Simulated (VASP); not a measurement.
# WS2 (R3m) in VASP: further runs

Runs on WS2. Level: PBE+D3(BJ). Tasks: single point.

All numbers are computed with VASP 6.6.1; they aren't measurements. Logs are shortened: lines on timing, memory, paths and dates and some standing lists are left out, and cuts for length are marked.

### Step 1. The cell of the first run

The structure is trigonal, space group R3m (No. 160). Conventional cell: a = 3.084 Å, b = 3.084 Å, c = 16.703 Å, α = 90.00°, β = 90.00°, γ = 120.00°. Within 3.1 Å of W (site symmetry 3m) lie 6 S at 2.38 Å and 6 W at 3.08 Å. S (site symmetry 3m) has 3 W at 2.38 Å and 10 S at 3.00 to 3.15 Å within 3.2 Å. S (site symmetry 3m) has 3 W at 2.38 Å and 10 S at 3.00 to 3.15 Å within 3.2 Å.

### Step 2. Single point, PBE+D3(BJ) (15.29 Å³/atom)

File INCAR:

```
SYSTEM = WS2
PREC = Accurate
ENCUT = 520
EDIFF = 1E-6
ISMEAR = 0
SIGMA = 0.02
LREAL = .False.
LASPH = .True.
NELM = 100
ALGO = Normal
ISIF = 2
LWAVE = .False.
LCHARG = .False.
GGA = PE
IVDW = 12
NBANDS = 20
```

File KPOINTS:

```
regular mesh
0
Gamma
  12 12 12
  0 0 0
```

File POSCAR:

```
WS2
1.0
    1.5422098858      0.8903952927      5.5675057264
   -1.5422098858      0.8903952927      5.5675057264
    0.0000000000     -1.7807905854      5.5675057264
W S
1 2
Direct
    0.0005719876      0.0005719876      0.0005719876
    0.2397637855      0.2397637855      0.2397637855
    0.4283642268      0.4283642268      0.4283642268
```

Potentials or basis: VASP PAW PBE potentials, release 64 (W_sv, S).

The run is started by

```bash
$ cat potpaw_PBE.64/W_sv/POTCAR potpaw_PBE.64/S/POTCAR > POTCAR
$ mpirun -np 1 vasp_std > vasp.out
```

OUTCAR:

```text
SYSTEM = WS2
   PREC = Accurate
   ENCUT = 520
   EDIFF = 1E-6
   ISMEAR = 0
   LREAL = .False.
   LASPH = .True.
   NELM = 100
   ISIF = 2
   GGA = PE
   IVDW = 12
 IVDW          = 12

 ion  position               nearest neighbor table
   1  0.001  0.001  0.001-   2 2.38   2 2.38   2 2.38   3 2.38   3 2.38   3 2.38
   2  0.240  0.240  0.240-   1 2.38   1 2.38   1 2.38
   3  0.428  0.428  0.428-   1 2.38   1 2.38   1 2.38

  LATTYP: Found a trigonal (rhomboedric) cell.
 ALAT       =     5.8453686901
 COS(alpha) =     0.8607827204

  Lattice vectors:

 A1 = (   1.5422098858,   0.8903952927,   5.5675057264)
 A2 = (  -1.5422098858,   0.8903952927,   5.5675057264)
 A3 = (   0.0000000000,  -1.7807905854,   5.5675057264)

Analysis of symmetry for initial positions (statically):
=====================================================================
 Subroutine PRICEL returns:
 Original cell was already a primitive cell.

 Routine SETGRP: Setting up the symmetry group for a
 trigonal (rhombohedral) supercell.

 Subroutine GETGRP returns: Found  6 space group operations
 (whereof  6 operations were pure point group operations)
 out of a pool of 12 trial point group operations.

The static configuration has the point symmetry C_3v.

Analysis of symmetry for dynamics (positions and initial velocities):
=====================================================================
 Subroutine PRICEL returns:
 Original cell was already a primitive cell.

 Routine SETGRP: Setting up the symmetry group for a
 trigonal (rhombohedral) supercell.

 Subroutine GETGRP returns: Found  6 space group operations
 (whereof  6 operations were pure point group operations)
 out of a pool of 12 trial point group operations.

The dynamic configuration has the point symmetry C_3v.

 Subroutine INISYM returns: Found  6 space group operations
 (whereof  6 operations are pure point group operations),
 and found     1 'primitive' translations

----------------------------------------------------------------------------------------

                                     Primitive cell

  volume of cell :      45.8710

  direct lattice vectors                    reciprocal lattice vectors
     1.542209886  0.890395293  5.567505726     0.324210086  0.187182781  0.059871215
    -1.542209886  0.890395293  5.567505726    -0.324210086  0.187182781  0.059871215
     0.000000000 -1.780790585  5.567505726     0.000000000 -0.374365561  0.059871215

  length of vectors
     5.845368690  5.845368690  5.845368690     0.379122850  0.379122850  0.379122850

  position of ions in fractional coordinates (direct lattice)
     0.000571988  0.000571988  0.000571988
     0.239763786  0.239763786  0.239763786
     0.428364227  0.428364227  0.428364227

  ion indices of the primitive-cell ions
   primitive index   ion index
                 1           1
                 2           2
                 3           3

----------------------------------------------------------------------------------------

 KPOINTS: regular mesh

Automatic generation of k-mesh.
 Grid dimensions read from file:
 generate k-points for:   12   12   12

 Generating k-lattice:

  Cartesian coordinates                     Fractional coordinates (reciprocal lattice)
     0.027017507  0.015598565  0.004989268     0.083333333  0.000000000 -0.000000000
    -0.027017507  0.015598565  0.004989268     0.000000000  0.083333333 -0.000000000
     0.000000000 -0.031197130  0.004989268    -0.000000000 -0.000000000  0.083333333

  Length of vectors
     0.031593571  0.031593571  0.031593571

  Shift w.r.t. Gamma in fractional coordinates (k-lattice)
     0.000000000  0.000000000  0.000000000

 Subroutine IBZKPT returns following result:
 ===========================================

 Found    189 irreducible k-points:

 Following reciprocal coordinates:
            Coordinates               Weight
  0.000000  0.000000  0.000000      1.000000
  0.083333 -0.000000 -0.000000      6.000000
  0.166667 -0.000000  0.000000      6.000000
  0.250000  0.000000 -0.000000      6.000000
  0.333333 -0.000000 -0.000000      6.000000
  0.416667 -0.000000 -0.000000      6.000000
[... 16 lines left out ...]
  0.500000  0.166667  0.000000     12.000000
 -0.416667  0.166667  0.000000     12.000000
 [... further k-points ...]
   k-points           NKPTS =    189   k-points in BZ     NKDIM =    189   number of bands    NBANDS=     20
   number of dos      NEDOS =    301   number of ions     NIONS =      3
   total plane-waves  NPLWV = 110592
   dimension x,y,z NGX =    48 NGY =   48 NGZ =   48
   dimension x,y,z NGXF=    96 NGYF=   96 NGZF=   96
   ions per type =               1   2
   NGX,Y,Z   is equivalent  to a cutoff of  13.65, 13.65, 13.65 a.u.
   NGXF,Y,Z  is equivalent  to a cutoff of  27.30, 27.30, 27.30 a.u.
 SYSTEM =  WS2
   PREC   = accura    normal or accurate (medium, high low for compatibility)
   ISTART =      0    job   : 0-new  1-cont  2-samecut
   ICHARG =      2    charge: 1-file 2-atom 10-const
   ISPIN  =      1    spin polarized calculation?
   LNONCOLLINEAR =      F non collinear calculations
   LSORBIT =      F    spin-orbit coupling
   LASPH  =      T    aspherical Exc in radial PAW
   ENCUT  =  520.0 eV  38.22 Ry    6.18 a.u.  10.87 10.87 10.87*2*pi/ulx,y,z
   NELM   =    100;   NELMIN=  2; NELMDL= -5     # of ELM steps
   EDIFF  = 0.1E-05   stopping-criterion for ELM
   LREAL  =      F    real-space projection
   EDIFFG = 0.1E-04   stopping-criterion for IOM
   NSW    =      0    number of steps for IOM
   IBRION =     -1    ionic relax: 0-MD 1-quasi-New 2-CG
   NFREE  =      0    steps in history (QN), initial steepest desc. (CG)
   ISIF   =      2    stress and relaxation
   ISYM   =      2    0-nonsym 1-usesym 2-fastsym
   POTIM  = 0.5000    time-step for ionic-motion
   TEBEG  =    0.0;   TEEND  =   0.0 temperature during run
   PSTRESS=    0.0 pullay stress
   NELECT =      26.0000    total number of electrons
   NUPDOWN=      -1.0000    fix difference up-down
   EMIN   =  10.00;   EMAX   =-10.00  energy-range for DOS
   EFERMI =   0.00;   METHOD = LEGACY
   ISMEAR =     0;   SIGMA  =   0.02  broadening in eV -4-tet -1-fermi 0-gaus
   EFERMI_NEDOS =   21; number of points for ismear=-14 and -15
   IALGO  =     38    algorithm
   IMIX   =      4    mixing-type and parameters
     AMIX     =   0.40;   BMIX     =  1.00
     AMIX_MAG =   1.60;   BMIX_MAG =  1.00
  volume/ion in A,a.u.               =      15.29       103.18
  Fermi-wavevector in a.u.,A,eV,Ry     =   1.354835  2.560268 24.974567  1.835579
  Thomas-Fermi vector in A             =   2.481974
   LORBIT       =      0    0 simple, 1 ext, 2 COOP (PROOUT), +10 PAW based schemes
   GGA     = PE    functional components
   LHFCALC =     F    Hartree Fock is set to
   AEXX    =    0.0000 exact exchange contribution
   IVDW    =    12    specifies the selected vdW correction
   LEPSILON=     F    determine dielectric tensor
   LRPA    =     F    only Hartree local field effects (RPA)
 non-spin polarized calculation
 Gauss-broadening in eV      SIGMA  =   0.02
  energy-cutoff  :      520.00
  volume of cell :       45.87
 maximum number of plane-waves:      1248
 NGX is ok and might be reduce to    48

 number of electron      26.0000001 magnetization

 Free energy of the ion-electron system (eV)
  ---------------------------------------------------
  ext. energy  EPLUGINS =         0.00000000
  ---------------------------------------------------
  free energy    TOTEN  =       -23.20881998 eV

  energy without entropy =      -23.20881998  energy(sigma->0) =      -23.20881998

 E-fermi :  10.2261     XC(G=0): -11.9047

 val. band max:        9.9557420519   @ k =   0.5000   0.5000   0.5000
 cond. band min:      10.4095100378   @ k =  -0.1667   0.1667   0.0000
 fundamental gap:      0.4537679858
 Fermi energy:        10.2260748554

 k-point     1 :       0.0000    0.0000    0.0000
  band No.  band energies     occupation
      1     -65.0008      2.00000
      2     -29.3354      2.00000
      3     -29.0705      2.00000
      4     -29.0705      2.00000
      5      -6.8523      2.00000
      6      -4.0903      2.00000
[... 12 lines left out ...]
     19      16.9739      0.00000
     20      19.5795      0.00000

 k-point     2 :       0.0833   -0.0000   -0.0000
  band No.  band energies     occupation
      1     -64.9990      2.00000
      2     -29.3295      2.00000
      3     -29.1026      2.00000
      4     -29.0778      2.00000
      5      -6.7196      2.00000
      6      -4.0667      2.00000
[... 12 lines left out ...]
     19      17.4525      0.00000
     20      18.9433      0.00000

 k-point     3 :       0.1667   -0.0000    0.0000
  band No.  band energies     occupation
      1     -64.9942      2.00000
      2     -29.3134      2.00000
      3     -29.1897      2.00000
      4     -29.0979      2.00000
      5      -6.3382      2.00000
      6      -3.9964      2.00000
[... 12 lines left out ...]
     19      17.7782      0.00000
     20      18.9222      0.00000

 k-point     4 :       0.2500    0.0000   -0.0000
  band No.  band energies     occupation
      1     -64.9875      2.00000
      2     -29.3066      2.00000
      3     -29.2912      2.00000
      4     -29.1252      2.00000
      5      -5.7582      2.00000
      6      -3.8872      2.00000
[... 12 lines left out ...]
     19      17.7262      0.00000
     20      19.1333      0.00000

 k-point     5 :       0.3333   -0.0000   -0.0000
  band No.  band energies     occupation
      1     -64.9809      2.00000
      2     -29.4213      2.00000
      3     -29.2690      2.00000
      4     -29.1523      2.00000
      5      -5.0723      2.00000
      6      -3.7655      2.00000
[... 12 lines left out ...]
     19      17.0877      0.00000
     20      17.9809      0.00000

 k-point     6 :       0.4167   -0.0000   -0.0000
  band No.  band energies     occupation
      1     -64.9761      2.00000
      2     -29.5040      2.00000
      3     -29.2527      2.00000
      4     -29.1721      2.00000
      5      -4.4434      2.00000
      6      -3.6845      2.00000
[... 12 lines left out ...]
     19      16.1058      0.00000
     20      17.1493      0.00000

 k-point     7 :       0.5000    0.0000   -0.0000
  band No.  band energies     occupation
      1     -64.9743      2.00000
      2     -29.5339      2.00000
      3     -29.2467      2.00000
      4     -29.1793      2.00000
      5      -4.1517      2.00000
      6      -3.6774      2.00000
[... 12 lines left out ...]
     19      15.6546      0.00000
     20      16.9859      0.00000
[... 277 lines left out ...]
 k-point    20 :       0.2500    0.1667    0.0000
  band No.  band energies     occupation
      1     -64.9900      2.00000
      2     -29.2994      2.00000
      3     -29.2583      2.00000
      4     -29.1211      2.00000
      5      -5.9267      2.00000
      6      -4.0361      2.00000
[... 12 lines left out ...]
     19      17.7170      0.00000
     20      18.4864      0.00000

 k-point    21 :       0.3333    0.1667    0.0000
  band No.  band energies     occupation
      1     -64.9842      2.00000
      2     -29.3423      2.00000
      3     -29.2802      2.00000
      4     -29.1615      2.00000
      5      -5.3753      2.00000
      6      -3.9254      2.00000
[... 12 lines left out ...]
     19      17.9004      0.00000
     20      19.1094      0.00000

 k-point    22 :       0.4167    0.1667   -0.0000
  band No.  band energies     occupation
      1     -64.9785      2.00000
      2     -29.4209      2.00000
      3     -29.2609      2.00000
      4     -29.2060      2.00000
      5      -4.7439      2.00000
      6      -3.7746      2.00000
[... 12 lines left out ...]
     19      17.7937      0.00000
     20      18.5484      0.00000

 k-point    23 :       0.5000    0.1667    0.0000
  band No.  band energies     occupation
      1     -64.9743      2.00000
      2     -29.4763      2.00000
      3     -29.2467      2.00000
      4     -29.2400      2.00000
      5      -4.1915      2.00000
      6      -3.6487      2.00000
[... 12 lines left out ...]
     19      17.5085      0.00000
     20      18.2644      0.00000

 k-point    24 :      -0.4167    0.1667    0.0000
  band No.  band energies     occupation
      1     -64.9728      2.00000
      2     -29.4962      2.00000
      3     -29.2526      2.00000
      4     -29.2415      2.00000
      5      -3.9437      2.00000
      6      -3.6212      2.00000
[... 12 lines left out ...]
     19      17.5311      0.00000
     20      18.2618      0.00000

 [... further k-points ...]

------------------------ aborting loop because EDIFF is reached ----------------------------------------

 Edisp (eV)   -1.50472

 E8    (eV) :    -0.6345

  FORCE on cell =-STRESS in cart. coord.  units (eV):
  Direction    XX          YY          ZZ          XY          YZ          ZX
  --------------------------------------------------------------------------------------
  -------------------------------------------------------------------------------------
  Total       3.25582     3.25582     3.26324     0.00000    -0.00000     0.00000
  in kB     113.71890   113.71890   113.97820     0.00000    -0.00000     0.00000
  external pressure =      113.81 kB  Pullay stress =        0.00 kB

 VOLUME and BASIS-vectors are now :
 -----------------------------------------------------------------------------
  energy-cutoff  :      520.00
  volume of cell :       45.87
      direct lattice vectors                 reciprocal lattice vectors
     1.542209886  0.890395293  5.567505726     0.324210086  0.187182781  0.059871215
    -1.542209886  0.890395293  5.567505726    -0.324210086  0.187182781  0.059871215
     0.000000000 -1.780790585  5.567505726     0.000000000 -0.374365561  0.059871215

 POSITION                                       TOTAL-FORCE (eV/Angst)
 -----------------------------------------------------------------------------------
      0.00000      0.00000      0.00955         0.000000      0.000000      0.000244
      0.00000      0.00000      4.00466         0.000000     -0.000000      0.001966
      0.00000      0.00000      7.15476         0.000000     -0.000000     -0.002211
 -----------------------------------------------------------------------------------
    total drift:                               -0.000000     -0.000000     -0.000059

  FREE ENERGIE OF THE ION-ELECTRON SYSTEM (eV)
  ---------------------------------------------------
  free  energy   TOTEN  =       -24.7135355782 eV

  energy  without entropy=      -24.7135355782  energy(sigma->0) =      -24.71353558
```

It took 15 min on 1 thread of Oxide Virtual Turin-like, shared host; peak memory 0.4 GiB.

Results:

- Free energy: -24.7135 eV
- Pressure: 11.4 GPa
- Band gap on the k mesh: 0.45 eV (least direct gap 1.74 eV)
- Dispersion energy per atom: -0.502 eV

Forces in eV/Å, atoms in the order of the input:
```
W    0.000  0.000  0.000
S    0.000  0.000  0.002
S    0.000  0.000 -0.002
```

Caveat: the cell stands under pressure; spin-orbit coupling is left out, which moves the levels of the heavy elements. A k mesh can miss the band edges.

### Step 3. Single point, PBE+D3(BJ) (15.81 Å³/atom)

This run uses another cell than the first one, of 15.81 Å³/atom.

File INCAR:

```
SYSTEM = WS2
  ALGO = Normal
  EDIFF = 1E-6
  ENCUT = 520
  GGA = PE
  ISIF = 2
  ISMEAR = 0
  IVDW = 12
  LASPH = .TRUE.
  LCHARG = .FALSE.
  LREAL = .FALSE.
  LWAVE = .FALSE.
  NBANDS = 20
  NELM = 80
  PREC = Accurate
  SIGMA = 0.02
```

File KPOINTS:

```
k-points
0
G
  12 12 12
  0 0 0
```

File POSCAR:

```
WS2
1.0
    1.5538726163      0.8971287733      5.6712074190
   -1.5538726163      0.8971287733      5.6712074190
    0.0000000000     -1.7942575466      5.6712074190
W S
1 2
Direct
    0.0006017654      0.0006017654      0.0006017654
    0.2415192234      0.2415192234      0.2415192234
    0.4265790110      0.4265790110      0.4265790110
```

Potentials or basis: VASP PAW PBE potentials, release 64 (W_sv, S).

The run is started by

```bash
$ cat potpaw_PBE.64/W_sv/POTCAR potpaw_PBE.64/S/POTCAR > POTCAR
$ mpirun -np 1 vasp_std > vasp.out
```

Run time: 15 min. Hardware: 1 thread of Oxide Virtual Turin-like, shared host; peak memory 0.4 GiB.

Results (log left out):

```yaml
Free_energy: -24.8050 eV
Pressure: 7.3 GPa
Band_gap_on_the_k_mesh: 0.58 eV (least direct gap 1.88 eV)
Dispersion_energy_per_atom: -0.484 eV
```

Levels at points of the mesh, in eV from the valence-band top:
| k point | band 11 | band 12 | band 13 | band 14 | band 15 | band 16 |
| --- | --- | --- | --- | --- | --- | --- |
| (0.00, 0.00, 0.00) | -2.61 | -1.83 | -1.07 | 1.84 | 1.84 | 2.35 |
| (0.50, 0.00, 0.00) | -2.87 | -2.17 | -1.93 | 2.24 | 2.30 | 3.23 |
| (0.50, 0.50, 0.00) | -3.86 | -2.52 | -1.95 | 2.13 | 2.49 | 3.05 |
| (0.50, 0.50, 0.50) | -2.49 | -2.49 | 0.00 | 1.88 | 1.88 | 2.18 |

Caveat: the cell stands under pressure; spin-orbit coupling is left out, which moves the levels of the heavy elements.

### Step 4. Single point, PBE+D3(BJ) (16.33 Å³/atom)

This run uses another cell than the first one, of 16.33 Å³/atom.

File INCAR:

```
ALGO = Normal ; EDIFF = 1E-6
ENCUT = 520 ; GGA = PE
ISIF = 2 ; ISMEAR = 0
IVDW = 12 ; LASPH = True
LCHARG = False ; LREAL = False
LWAVE = False ; NBANDS = 20
NELM = 100 ; PREC = Accurate
SIGMA = 0.02
```

File KPOINTS:

```
k-points
0
Gamma
  12 12 12
```

File POSCAR:

```
WS2
1.0
    1.5638381621      0.9028823838      5.7837459096
   -1.5638381621      0.9028823838      5.7837459096
    0.0000000000     -1.8057647677      5.7837459096
W S
1 2
Direct
    0.0006248163      0.0006248163      0.0006248163
    0.2433455141      0.2433455141      0.2433455141
    0.4247296695      0.4247296695      0.4247296695
```

The run is started by

```bash
$ cat potpaw_PBE.64/W_sv/POTCAR potpaw_PBE.64/S/POTCAR > POTCAR
$ mpirun -np 1 vasp_std > vasp.out
```

Wall time 9.5 min (1 thread of Oxide Virtual Turin-like, shared host); peak memory 0.41 GiB.

Results (log left out):

```
Free energy                : -24.8612 eV
Pressure                   : 4.1 GPa
Band gap on the k mesh     : 0.70 eV (least direct gap 2.00 eV)
Dispersion energy per atom : -0.467 eV
```

Levels at points of the mesh, in eV from the valence-band top:
| k point | band 10 | band 11 | band 12 | band 13 | band 14 | band 15 | band 16 | band 17 |
| --- | --- | --- | --- | --- | --- | --- | --- | --- |
| (0.00, 0.00, 0.00) | -2.51 | -2.51 | -1.66 | -1.19 | 1.94 | 1.94 | 2.37 | 2.37 |
| (0.50, 0.00, 0.00) | -4.47 | -2.78 | -2.04 | -1.91 | 2.24 | 2.37 | 3.40 | 3.56 |
| (0.50, 0.50, 0.00) | -4.27 | -3.68 | -2.37 | -1.83 | 2.15 | 2.56 | 3.06 | 4.38 |
| (0.50, 0.50, 0.50) | -3.76 | -2.42 | -2.42 | 0.00 | 2.00 | 2.00 | 2.21 | 2.21 |

Caveat: the cell stands under pressure; spin-orbit coupling is left out, which moves the levels of the heavy elements. A k mesh can miss the band edges.

### Step 5. The runs side by side

```csv
cell,gap on the mesh (eV),pressure (GPa)
"a = 5.845 Å, angles 30.6°, 3 atoms, atomic positions A",0.45,11.4
"a = 5.948 Å, angles 30.3°, 3 atoms, atomic positions B",0.58,7.3
"a = 6.059 Å, angles 29.9°, 3 atoms, atomic positions C",0.70,4.1
```

Alike in all rows: task single point; level PBE+D3(BJ); potentials or basis VASP PAW PBE potentials, release 64 (W_sv, S); no spin polarisation; k mesh 12 × 12 × 12; cutoff (eV) 520; smearing gaussian 0.02 eV.

Caveats: the cell stands under pressure; spin-orbit coupling is left out, which moves the levels of the heavy elements.

Absolute energies hang on the potentials; compare differences alone.
